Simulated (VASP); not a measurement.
Here is a VASP 6.6.1 calculation.

INCAR

```
PREC = Accurate
ENCUT = 640
EDIFF = 1E-6
ISMEAR = 0
SIGMA = 0.1
LREAL = False
LASPH = True
NELM = 300
ALGO = All
ISIF = 2
LWAVE = False
LCHARG = False
GGA = PE
NBANDS = 35
GGA_COMPAT = False
ISEARCH = 1
KPAR = 4
```

File KPOINTS:

```
Automatic mesh
0
Gamma
  4 4 4
```

File POSCAR:

```
TiNb3B
1.0
    4.1897818700      0.0000000000      0.0000000000
    0.0000000000      4.1897818700      0.0000000000
    0.0000000000      0.0000000000      4.1897818700
Ti Nb B
1 3 1
Direct
    0.0000000000      0.0000000000      0.0000000000
    0.0000000000      0.5000000000      0.5000000000
    0.5000000000      0.0000000000      0.5000000000
    0.5000000000      0.5000000000      0.0000000000
    0.5000000000      0.5000000000      0.5000000000
```

Potentials or basis: VASP PAW PBE potentials, release 64 (Ti_sv, Nb_sv, B).

Run with:

```bash
$ cat potpaw_PBE.64/Ti_sv/POTCAR potpaw_PBE.64/Nb_sv/POTCAR potpaw_PBE.64/B/POTCAR > POTCAR
$ mpirun -np 4 vasp_std > vasp.out
```

Q: Predict the band gap on the k mesh.

A: Zero (bands 27 and 28 overlap by 1.11 eV).

Q: Predict the pressure.

A: 30.1 GPa.

Caveat: the k points lie up to 0.37 Å⁻¹ apart, too coarse for converged energies and pressures of a metal.

The PBE single point behind this (5 atoms in its input) took 27 s of wall time on 4 MPI ranks of Intel Xeon 6975P-C (Granite Rapids). The host was shared with other jobs, which can slow a run.
